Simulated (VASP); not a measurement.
GeSe5:

```xyz
6
Lattice="0.0000 4.5696 4.5696 4.5696 0.0000 4.5696 4.5696 4.5696 0.0000" Properties=species:S:1:pos:R:3 pbc="T T T"
Ge    4.5696    4.5696    4.5696
Se    5.8312    5.8312    5.8312
Se    3.3079    3.3079    5.8312
Se    3.3079    5.8312    3.3079
Se    5.8312    3.3079    3.3079
Se    2.2848    2.2848    2.2848
```

The cell was generated, and may not be a known phase.

| Quantity | Value |
| --- | --- |
| Program | VASP 6.6.1 |
| Task | relaxation of cell and atoms |
| Functional | PBE |
| Potentials or basis | VASP PAW PBE potentials, release 64 (Ge_d, Se) |
| Cutoff | 500 eV |
| k mesh | 3 × 3 × 3 |
| Occupations | gaussian, width 0.2 eV |
| Spin | no spin polarisation |

At the start: pressure 7.1 GPa; volume 31.81 Å³/atom.

Q: How do energy, volume and symmetry change on relaxing?

A: Over 5 steps the energy falls by 134.9 meV/atom and the volume is 36.78 Å³/atom (+15.6 %); space group F-43m (No. 216, to 0.1 Å) before and after.

The path:
```csv
step,energy change (eV),largest force (eV/Å),pressure (GPa),volume (Å³)
1,0.0000,2.2359,7.10,190.84
2,-0.7364,0.1989,-1.55,232.45
3,-0.8095,0.0939,-0.05,219.44
4,-0.8097,0.0850,-0.13,220.04
5,-0.8096,0.0757,-0.21,220.66
```

Final structure:
```xyz
6
Lattice="0.0000 4.7962 4.7962 4.7962 0.0000 4.7962 4.7962 4.7962 0.0000" Properties=species:S:1:pos:R:3 pbc="T T T"
Ge    4.7962    4.7962    4.7962
Se    6.1693    6.1693    6.1693
Se    3.4231    3.4231    6.1693
Se    3.4231    6.1693    3.4231
Se    6.1693    3.4231    3.4231
Se    2.3981    2.3981    2.3981
```

Caveat: the k points lie up to 0.38 Å⁻¹ apart in the final cell; the volume moved by over 15 % at a fixed basis, so the end points are rough; the relaxation stopped at a loose force limit of 0.08 eV/Å, so its end isn't a converged minimum.

Timing: the PBE cell relaxation behind this (6 atoms in its input) took 4.9 min (wall time) on one MPI rank of Intel Xeon 8481C. The command was `mpirun -np 1 vasp_std > vasp.out`. The host was shared with other jobs.
